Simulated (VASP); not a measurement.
KPrBr4: relaxation of shape and atoms at fixed volume with PBE

The system is KPrBr4.

```
K Pr Br
1.0
     5.23571    0.00000    0.00000
     0.00000    5.23571    0.00000
     0.00000    0.00000    8.08255
K Pr Br
1 1 4
Cartesian
  2.6179 2.6179 4.0413
  0.0000 0.0000 0.0000
  2.6179 0.0000 6.3152
  0.0000 2.6179 1.7673
  2.6179 0.0000 1.7673
  0.0000 2.6179 6.3152
```

| Property | Result |
| --- | --- |
| Program | VASP 6.6.1 |
| Task | relaxation of shape and atoms at fixed volume |
| Functional | PBE |
| Potentials or basis | VASP PAW PBE potentials, release 64 (K_sv, Pr_3, Br), 4f in core |
| Cutoff | 500 eV |
| k mesh | 6 × 6 × 4 |
| Occupations | gaussian, width 0.02 eV |
| Spin | no spin polarisation |
| Dipole correction | no |
| Further INCAR settings | ALGO = Normal; EDIFF = 1e-07; IBRION = 2; EDIFFG = -0.01; NSW = 50; ISIF = 4 |

```json
{"Energy gained by relaxing": "1.1 meV/atom", "Ionic steps": "6", "Pressure after relaxing": "-1.1 GPa", "Band gap on the k mesh": "2.65 eV (least direct gap 2.89 eV)"}
```

The path:
```
step  energy change (eV)  largest force (eV/Å)  pressure (GPa)  volume (Å³)
   1              0.0000                0.0937           -1.38       221.56
   2             -0.0018                0.0782           -1.34       221.56
   3             -0.0054                0.0306           -1.22       221.56
   4             -0.0047                0.0672           -0.96       221.56
   5             -0.0065                0.0121           -1.11       221.56
   6             -0.0067                0.0010           -1.11       221.56
```

Final structure:
```
CELL_PARAMETERS angstrom
5.21010 0.00000 0.00000
0.00000 5.21010 0.00000
0.00000 0.00000 8.16221
ATOMIC_POSITIONS crystal
K 0.50000 0.50000 0.50000
Pr 0.00000 0.00000 0.00000
Br 0.50000 0.00000 0.78502
Br 0.00000 0.50000 0.21498
Br 0.50000 0.00000 0.21498
Br 0.00000 0.50000 0.78502
```

Levels at points of the mesh, in eV from the valence-band top:
```csv
k point,band 22,band 23,band 24,band 25,band 26,band 27
"(0.00, 0.00, 0.00)",-0.63,-0.63,-0.55,2.65,2.84,3.79
"(0.50, 0.00, 0.00)",-1.26,-1.03,-0.83,2.74,3.36,3.91
"(0.50, 0.50, 0.00)",-0.60,-0.22,0.00,2.89,3.11,3.60
"(0.00, 0.00, 0.50)",-0.67,-0.60,-0.60,2.71,2.84,4.85
"(0.50, 0.00, 0.50)",-1.42,-1.22,-1.08,2.78,3.34,3.81
"(0.50, 0.50, 0.50)",-0.62,-0.19,-0.04,2.96,3.28,3.53
```

Wall time 14 min on 1 thread of AMD EPYC 7R43 64-Core Processor (Zen 3), with other jobs on the host, peak memory 0.39 GiB.

Caveat: spin-orbit coupling is left out, which moves the levels of the heavy elements; the 4f electrons are frozen in the core, so they carry no moment and show no levels. A k mesh can miss the band edges.
